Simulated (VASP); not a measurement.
NbC2: single point with PBE

NbC2:

```
CELL_PARAMETERS angstrom
3.22960 0.00000 0.00000
1.50629 3.83733 0.00000
0.29659 1.98600 10.33154
ATOMIC_POSITIONS crystal
Nb 0.77625 0.41892 0.14577
Nb 0.52821 0.08752 0.63403
Nb 0.47179 0.91248 0.36597
Nb 0.22375 0.58108 0.85423
C 0.79585 0.31392 0.36549
C 0.53016 0.99514 0.82849
C 0.42179 0.14217 0.03877
C 0.05154 0.65183 0.51198
C 0.94846 0.34817 0.48802
C 0.57821 0.85783 0.96123
C 0.46984 0.00486 0.17151
C 0.20415 0.68608 0.63451
```

```json
{
  "Program": "VASP 6.6.1",
  "Task": "single point",
  "Functional": "PBE",
  "Potentials or basis": "VASP PAW PBE potentials, release 64 (Nb_sv, C)",
  "Cutoff": "520 eV",
  "k mesh": "6 × 4 × 2",
  "Occupations": "gaussian, width 0.1 eV",
  "Spin": "no spin polarisation",
  "Dipole correction": "no",
  "Further INCAR settings": "ALGO = Normal; EDIFF = 1e-07; NBANDS = 54"
}
```

| Property | Result |
| --- | --- |
| Pressure | -0.2 GPa |
| Largest force | 0.150 eV/Å |
| Band gap on the k mesh | zero (bands 42 and 43 overlap by 1.14 eV) |

Forces on the atoms (eV/Å):
```
Nb   0.027 -0.087  0.091
Nb   0.001 -0.044 -0.023
Nb  -0.001  0.044  0.023
Nb  -0.027  0.087 -0.091
C    0.028 -0.073 -0.086
C    0.046 -0.063 -0.128
C   -0.082  0.031 -0.038
C    0.036  0.028 -0.016
C   -0.036 -0.028  0.016
C    0.082 -0.031  0.038
C   -0.046  0.063  0.128
C   -0.028  0.073  0.086
```

Stress tensor (GPa, compression positive):
```
 0.07 -0.56  0.19
-0.56 -1.10  0.19
 0.19  0.19  0.37
```

Levels at points of the mesh, in eV from the Fermi level:
```tsv
k point	band 38	band 39	band 40	band 41	band 42	band 43	band 44	band 45	band 46	band 47
(0.00, 0.00, 0.00)	-2.71	-1.44	-0.73	-0.55	-0.29	0.13	0.37	1.80	2.14	2.30
(0.50, 0.00, 0.00)	-2.77	-1.76	-1.42	-0.28	-0.02	1.00	1.41	1.51	1.88	2.10
(0.00, 0.50, 0.00)	-1.86	-1.85	-1.05	-0.99	-0.89	0.00	0.12	0.46	1.03	2.01
(0.50, 0.50, 0.00)	-2.38	-1.96	-1.03	-0.80	-0.14	0.68	1.30	1.76	1.92	1.92
(0.00, 0.00, 0.50)	-2.43	-1.56	-0.73	-0.69	-0.12	0.04	0.45	1.19	1.89	2.30
(0.50, 0.00, 0.50)	-3.03	-1.54	-1.33	-0.85	0.52	0.88	1.21	1.57	1.82	2.25
(0.00, 0.50, 0.50)	-1.99	-1.20	-1.15	-1.05	-0.90	-0.63	0.19	0.46	1.31	1.82
(0.50, 0.50, 0.50)	-2.47	-1.84	-1.42	-0.70	-0.43	1.03	1.25	1.59	1.80	2.46
```

Wall time 2.2 min on 1 thread of Intel(R) Xeon(R) 6975P-C (Granite Rapids), with other jobs on the host, peak memory 0.31 GiB.

Caveat: the k points lie up to 0.42 Å⁻¹ apart, too coarse for converged energies and pressures of a metal.
